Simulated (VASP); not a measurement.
# Ti2Co (Fd-3m) in VASP: notebook, part 2 of 3

VASP 6.6.1. Earlier steps stand in the parts before.

### 3 Single point, PBEsol, collinear spin, ferromagnetic start

This run uses another cell than the first one, of 13.97 Å³/atom.

INCAR reads:

```
SYSTEM = Ti2Co
PREC     = Accurate       ! precision mode
ENCUT    = 520            ! plane-wave cutoff, eV
EDIFF    = 1E-6           ! SCF threshold, eV
ISMEAR   = 0              ! smearing method
SIGMA    = 0.1            ! smearing width, eV
LREAL    = .False.        ! projectors in reciprocal space
LASPH    = .True.         ! aspherical terms in the spheres
NELM     = 150            ! most SCF steps
ALGO     = Normal         ! electronic algorithm
ISIF     = 2              ! what is computed and relaxed
LWAVE    = .False.        ! write WAVECAR
LCHARG   = .False.        ! write CHGCAR
ISPIN    = 2              ! spin polarisation
MAGMOM   = 0 0 0 0 3 3    ! initial moments
LORBIT   = 11             ! projections on sites
LMAXMIX  = 4              ! l up to which the mixer works
GGA      = PS             ! functional
NBANDS   = 46             ! bands
```

KPOINTS reads:

```
regular mesh
0
Gamma
  10 10 10
  0 0 0
```

POSCAR reads:

```
Ti2Co
1.0
    0.0000000000      3.4736225885      3.4736225885
    3.4736225885      0.0000000000      3.4736225885
    3.4736225885      3.4736225885      0.0000000000
Ti Co
4 2
Direct
    0.1250000000      0.1250000000      0.1250000000
    0.6250000000      0.1250000000      0.1250000000
    0.1250000000      0.1250000000      0.6250000000
    0.1250000000      0.6250000000      0.1250000000
    0.5000000000      0.5000000000      0.5000000000
    0.7500000000      0.7500000000      0.7500000000
```

Potentials or basis: VASP PAW PBE potentials, release 64 (Ti_sv, Co).

Started as:

```
cat potpaw_PBE.64/Ti_sv/POTCAR potpaw_PBE.64/Co/POTCAR > POTCAR
mpirun -np 1 vasp_std > vasp.out
```

OUTCAR:

```text
SYSTEM = Ti2Co
   PREC = Accurate
   ENCUT = 520
   EDIFF = 1E-6
   ISMEAR = 0
   LREAL = .False.
   LASPH = .True.
   NELM = 150
   ISIF = 2
   ISPIN = 2
   LORBIT = 11
   GGA = PS

 ion  position               nearest neighbor table
   1  0.125  0.125  0.125-   2 2.46   3 2.46   4 2.46   3 2.46   4 2.46   2 2.46   6 2.88   5 2.88
                             6 2.88   5 2.88   6 2.88   5 2.88
   2  0.625  0.125  0.125-   1 2.46   3 2.46   4 2.46   1 2.46   3 2.46   4 2.46   5 2.88   6 2.88
                             5 2.88   5 2.88   6 2.88   6 2.88
   3  0.125  0.125  0.625-   1 2.46   1 2.46   2 2.46   4 2.46   4 2.46   2 2.46   6 2.88   5 2.88
                             6 2.88   5 2.88   6 2.88   5 2.88
   4  0.125  0.625  0.125-   1 2.46   3 2.46   1 2.46   2 2.46   3 2.46   2 2.46   5 2.88   6 2.88
                             5 2.88   6 2.88   6 2.88   5 2.88
   5  0.500  0.500  0.500-   1 2.88   3 2.88   4 2.88   1 2.88   2 2.88   3 2.88   1 2.88   2 2.88
                             4 2.88   2 2.88   3 2.88   4 2.88   6 3.01   6 3.01   6 3.01   6 3.01
   6  0.750  0.750  0.750-   2 2.88   3 2.88   4 2.88   1 2.88   2 2.88   4 2.88   1 2.88   2 2.88
                             3 2.88   1 2.88   3 2.88   4 2.88   5 3.01   5 3.01   5 3.01   5 3.01

  LATTYP: Found a face centered cubic cell.
 ALAT       =     6.9472451770

  Lattice vectors:

 A1 = (   0.0000000000,   3.4736225885,   3.4736225885)
 A2 = (   3.4736225885,   0.0000000000,   3.4736225885)
 A3 = (   3.4736225885,   3.4736225885,   0.0000000000)

Analysis of symmetry for initial positions (statically):
=====================================================================
 Subroutine PRICEL returns:
 Original cell was already a primitive cell.

 Routine SETGRP: Setting up the symmetry group for a
 face centered cubic supercell.

 Subroutine GETGRP returns: Found 48 space group operations
 (whereof 24 operations were pure point group operations)
 out of a pool of 48 trial point group operations.

The static configuration has the point symmetry T_d .
 The point group associated with its full space group is O_h .

Analysis of symmetry for dynamics (positions and initial velocities):
[... 1342 lines left out ...]
     44      12.0326      0.00000
     45      12.7341      0.00000

 [... further k-points ...]

 spin component 2

 k-point     1 :       0.0000    0.0000    0.0000
  band No.  band energies     occupation
      1     -47.1552      1.00000
      2     -46.6330      1.00000
      3     -46.6330      1.00000
      4     -46.6330      1.00000
      5     -24.8970      1.00000
      6     -23.8204      1.00000
[... 1141 lines left out ...]
     44      12.1390      0.00000
     45      12.7436      0.00000

 [... further k-points ...]

 [bands above 45 left out]

------------------------ aborting loop because EDIFF is reached ----------------------------------------

  FORCE on cell =-STRESS in cart. coord.  units (eV):
  Direction    XX          YY          ZZ          XY          YZ          ZX
  --------------------------------------------------------------------------------------
  -------------------------------------------------------------------------------------
  Total        0.7954169      0.7954169      0.7954169      0.0000000     -0.0000000      0.0000000
  in kB       15.2029365     15.2029365     15.2029365      0.0000000     -0.0000000      0.0000000
  external PRESSURE =      15.2029365 kB  Pullay stress =       0.0000000 kB

 VOLUME and BASIS-vectors are now :
 -----------------------------------------------------------------------------
  energy-cutoff  :      520.00
  volume of cell :       83.83
      direct lattice vectors                 reciprocal lattice vectors
     0.000000000  3.473622589  3.473622589    -0.143941947  0.143941947  0.143941947
     3.473622589  0.000000000  3.473622589     0.143941947 -0.143941947  0.143941947
     3.473622589  3.473622589  0.000000000     0.143941947  0.143941947 -0.143941947

 POSITION                                       TOTAL-FORCE (eV/Angst)
 -----------------------------------------------------------------------------------
      0.86841      0.86841      0.86841         0.000000     -0.000000      0.000000
      0.86841      2.60522      2.60522         0.000000     -0.000000      0.000000
      2.60522      2.60522      0.86841         0.000000     -0.000000      0.000000
      2.60522      0.86841      2.60522         0.000000     -0.000000      0.000000
      3.47362      3.47362      3.47362        -0.000000     -0.000000      0.000000
      5.21043      5.21043      5.21043        -0.000000      0.000000     -0.000000
 -----------------------------------------------------------------------------------
    total drift:                                0.000000     -0.000000      0.000000

  FREE ENERGIE OF THE ION-ELECTRON SYSTEM (eV)
  ---------------------------------------------------
  free  energy   TOTEN  =       -46.2435059515 eV

  energy  without entropy=      -46.1898409736  energy(sigma->0) =      -46.21667346

 total charge

# of ion       s       p       d       tot
------------------------------------------
    1        2.289   6.132   2.210  10.630
    2        2.289   6.132   2.210  10.630
    3        2.289   6.132   2.210  10.630
    4        2.289   6.132   2.210  10.630
    5        0.422   0.400   7.163   7.984
    6        0.422   0.400   7.163   7.984
--------------------------------------------------
tot          9.999  25.325  23.165  58.490

 magnetization (x)

# of ion       s       p       d       tot
------------------------------------------
    1       -0.001  -0.009   0.030   0.020
    2       -0.001  -0.009   0.030   0.020
    3       -0.001  -0.009   0.030   0.020
    4       -0.001  -0.009   0.030   0.020
    5        0.006  -0.008   0.914   0.912
    6        0.006  -0.008   0.914   0.912
--------------------------------------------------
tot          0.008  -0.052   1.948   1.904
```

OSZICAR:

```text
N       E                     dE             d eps       ncg     rms          rms(c)
DAV:   1     0.825941877341E+03    0.82594E+03   -0.31114E+04  8648   0.187E+03
DAV:   2     0.586567433577E+02   -0.76729E+03   -0.74148E+03  8648   0.534E+02
[... 13 lines left out ...]
DAV:  16    -0.462436538911E+02   -0.27539E-03   -0.40281E-04 11924   0.154E-01    0.256E-01
DAV:  17    -0.462434990927E+02    0.15480E-03   -0.24496E-04 12910   0.133E-01    0.106E-01
DAV:  18    -0.462434993595E+02   -0.26677E-06   -0.14770E-04 11412   0.867E-02    0.240E-02
DAV:  19    -0.462435071688E+02   -0.78094E-05   -0.24936E-05 10434   0.288E-02    0.344E-02
DAV:  20    -0.462435081728E+02   -0.10040E-05   -0.29180E-06  7080   0.153E-02    0.302E-02
DAV:  21    -0.462435061173E+02    0.20555E-05   -0.10310E-05  9590   0.244E-02    0.621E-03
DAV:  22    -0.462435059515E+02    0.16583E-06   -0.14788E-06  6476   0.688E-03
   1 F= -.46243506E+02 E0= -.46216673E+02  d E =-.536650E-01  mag=     1.7477
```

stdout:

```text
POSCAR found type information on POSCAR TiCo
 POSCAR found :  2 types and       6 ions
 scaLAPACK will be used
 -----------------------------------------------------------------------------
|                                                                             |
|                                                                             |
|     You enforced a specific xc type in the INCAR file but a different       |
|     I HOPE YOU KNOW WHAT YOU ARE DOING!                                     |
|                                                                             |
 -----------------------------------------------------------------------------

 LDA part: xc-table for (Slater+PW92), standard interpolation
 POSCAR, INCAR and KPOINTS ok, starting setup
 FFT: planning ... GRIDC
 FFT: planning ... GRID_SOFT
 FFT: planning ... GRID
 WAVECAR not read
 entering main loop
```

Run time: 4.7 min. Hardware: 1 thread of Intel Xeon 6975P-C (Granite Rapids), shared host; peak memory 0.46 GiB.

Results:

| Property | Result |
| --- | --- |
| Free energy | -46.2435 eV |
| Pressure | 1.5 GPa |
| Net moment | 1.75 μB per cell |
| Site moments | Ti +0.02; Co +0.91 μB |
| Valence electrons inside the program's atomic spheres | Ti 10.63; Co 7.98 |

Levels at points of the mesh, in eV from the Fermi level:
Spin up:
```csv
k point,band 31,band 32,band 33,band 34,band 35,band 36,band 37,band 38
"(0.00, 0.00, 0.00)",-1.26,-0.29,-0.29,-0.29,-0.15,-0.15,3.63,3.63
"(0.50, 0.00, 0.00)",-0.55,-0.55,-0.15,-0.15,0.70,0.70,0.81,1.33
"(0.50, 0.50, 0.00)",-0.72,-0.72,0.17,0.17,0.31,0.31,1.41,1.41
```
Spin down:
```tsv
k point	band 29	band 30	band 31	band 32	band 33	band 34	band 35	band 36
(0.00, 0.00, 0.00)	-0.70	-0.70	-0.70	0.22	0.22	0.25	0.25	0.25
(0.50, 0.00, 0.00)	-0.39	-0.34	-0.34	-0.12	-0.12	-0.08	0.87	1.15
(0.50, 0.50, 0.00)	-0.76	-0.76	-0.04	-0.04	0.33	0.33	0.83	0.83
```

Caveat: the PAW data sets were made with another functional, which shifts forces and pressure a little.

### 4 Single point, PBEsol, collinear spin, ferromagnetic start

This run uses another cell than the first one, of 14.99 Å³/atom.

INCAR reads:

```
SYSTEM = Ti2Co
PREC = Accurate ; ENCUT = 520
EDIFF = 1E-7 ; ISMEAR = 0
SIGMA = 0.1 ; LREAL = .False.
LASPH = .True. ; NELM = 150
ALGO = Fast ; ISIF = 2
LWAVE = .False. ; LCHARG = .True.
ISPIN = 2 ; MAGMOM = 0 0 0 0 3 3
LORBIT = 11 ; LMAXMIX = 4
GGA = PS ; LELF = .True.
LVHAR = .True. ; NBANDS = 46
```

KPOINTS reads:

```
Automatic mesh
0
Gamma
  10 10 10
  0 0 0
```

POSCAR: that of step 3 with these lines changed.

```diff
@@ -2,5 +2,5 @@
 1.0
-    0.0000000000      3.4736225885      3.4736225885
-    3.4736225885      0.0000000000      3.4736225885
-    3.4736225885      3.4736225885      0.0000000000
+    0.0000000000      3.5558688747      3.5558688747
+    3.5558688747      0.0000000000      3.5558688747
+    3.5558688747      3.5558688747      0.0000000000
 Ti Co
```

Started as:

```
cat potpaw_PBE.64/Ti_sv/POTCAR potpaw_PBE.64/Co/POTCAR > POTCAR
mpirun -np 1 vasp_std > vasp.out
```

Wall time 30 min (1 thread of Intel Xeon 6975P-C (Granite Rapids), shared host); peak memory 0.48 GiB.

The run converged. Its results:

- Free energy: -46.1553 eV
- Pressure: -5.8 GPa
- Net moment: 2.11 μB per cell
- Site moments: Ti -0.01; Co +1.20 μB
- Valence electrons inside the program's atomic spheres: Ti 10.53; Co 7.89

Levels at points of the mesh, in eV from the Fermi level:
Spin up:
| k point | band 31 | band 32 | band 33 | band 34 | band 35 | band 36 | band 37 | band 38 |
| --- | --- | --- | --- | --- | --- | --- | --- | --- |
| (0.00, 0.00, 0.00) | -1.37 | -0.41 | -0.41 | -0.41 | -0.15 | -0.15 | 3.19 | 3.37 |
| (0.50, 0.00, 0.00) | -0.54 | -0.54 | -0.15 | -0.15 | 0.55 | 0.55 | 0.61 | 1.16 |
| (0.50, 0.50, 0.00) | -0.79 | -0.79 | 0.11 | 0.11 | 0.17 | 0.17 | 1.23 | 1.23 |
Spin down:
| k point | band 29 | band 30 | band 31 | band 32 | band 33 | band 34 | band 35 | band 36 |
| --- | --- | --- | --- | --- | --- | --- | --- | --- |
| (0.00, 0.00, 0.00) | -0.63 | -0.63 | -0.63 | 0.22 | 0.22 | 0.25 | 0.25 | 0.25 |
| (0.50, 0.00, 0.00) | -0.36 | -0.30 | -0.30 | -0.12 | -0.12 | -0.04 | 0.68 | 1.07 |
| (0.50, 0.50, 0.00) | -0.87 | -0.87 | 0.01 | 0.01 | 0.25 | 0.25 | 0.79 | 0.79 |

Caveat: the cell stands under tension; the PAW data sets were made with another functional, which shifts forces and pressure a little.

### 5 Single point, PBEsol

This run uses another cell than the first one, of 11.68 Å³/atom.

INCAR reads:

```
PREC = Accurate
ENCUT = 550
EDIFF = 1E-6
ISMEAR = 0
SIGMA = 0.1
LREAL = False
LASPH = True
NELM = 300
ALGO = All
ISIF = 2
LWAVE = False
LCHARG = False
GGA = PS
NBANDS = 42
GGA_COMPAT = False
ISEARCH = 1
KPAR = 4
```

KPOINTS reads:

```
Automatic mesh
0
Gamma
  10 10 10
```

POSCAR: that of step 4 with these lines changed.

```diff
@@ -2,5 +2,5 @@
 1.0
-    0.0000000000      3.5558688747      3.5558688747
-    3.5558688747      0.0000000000      3.5558688747
-    3.5558688747      3.5558688747      0.0000000000
+    0.0000000000      3.2727614002      3.2727614002
+    3.2727614002      0.0000000000      3.2727614002
+    3.2727614002      3.2727614002      0.0000000000
 Ti Co
```

Started as:

```
cat potpaw_PBE.64/Ti_sv/POTCAR potpaw_PBE.64/Co/POTCAR > POTCAR
mpirun -np 4 vasp_std > vasp.out
```

Wall time 83 s (4 MPI ranks of AMD EPYC 9R45 (Zen 5), shared host); peak memory 0.39 GiB.

The run converged. Its results:

- Free energy: -44.9245 eV
- Pressure: 34.1 GPa
- Band gap on the k mesh: zero (bands 33 and 34 overlap by 0.79 eV)

Levels at points of the mesh, in eV from the Fermi level:
| k point | band 31 | band 32 | band 33 | band 34 | band 35 | band 36 |
| --- | --- | --- | --- | --- | --- | --- |
| (0.00, 0.00, 0.00) | -1.04 | 0.07 | 0.07 | 0.12 | 0.12 | 0.12 |
| (0.50, 0.00, 0.00) | -0.54 | -0.33 | -0.11 | -0.11 | 1.26 | 1.26 |
| (0.50, 0.50, 0.00) | -0.34 | -0.34 | 0.54 | 0.54 | 0.85 | 0.85 |

Caveat: the cell stands under pressure; the PAW data sets were made with another functional, which shifts forces and pressure a little; the run has no spin polarisation. Spin polarisation is off, so any magnetic state and its effect on volume and gap are missing.

(Part 2 of 3 ends here.)
